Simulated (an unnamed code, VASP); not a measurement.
# V2H in VASP and in the unnamed code

```
V H
1.0
     0.00000    3.39727    3.39727
     3.39727    0.00000    3.39727
     3.39727    3.39727    0.00000
V H
4 2
Direct
  0.62500 0.62500 0.62500
  0.12500 0.62500 0.62500
  0.62500 0.62500 0.12500
  0.62500 0.12500 0.62500
  0.00000 0.00000 0.00000
  0.25000 0.25000 0.25000
```

Alike in both runs: functional PBE; k mesh 6 × 6 × 6; occupations gaussian, width 0.1 eV; no spin polarisation.

The unnamed code relaxed the structure, and its values are those at the end. VASP's run is a single point on that final structure, the one shown.

|  | VASP | unnamed code |
| --- | --- | --- |
| version | VASP 6.6.1 | unnamed code |
| potentials or method | VASP PAW PBE potentials, release 64 (V_sv, H) | scalar-relativistic, plane waves, PAW |
| plane-wave cutoff (eV) | 520 | 420 |
| valence electrons in the cell | 54 | 54 |

|  | VASP | unnamed code | unnamed code less VASP |
| --- | --- | --- | --- |
| gap on the k mesh at the Fermi level (eV) | none | none | - |
| pressure (GPa) | 0.6 | 0.3 | -0.27 |

A gap of «none» marks a metal or a gap that the smearing closes. With one functional, cell and mesh, what is left measures potentials, basis and numerics.

Run times:

- unnamed code: 14 s of wall time on 1 thread of an Intel Xeon Platinum 8488C (Sapphire Rapids), started by `dft run input.yaml --threads 1 --pin off --max-ram 2560MiB --backend cpu --events-out ev --progress --plain --runs-dir out`.

Each run was timed once on a shared host, so it is rough. The unnamed code's time covers its whole relaxation, of 8 steps. The unnamed code was a development build. These times show the scale of the cost.
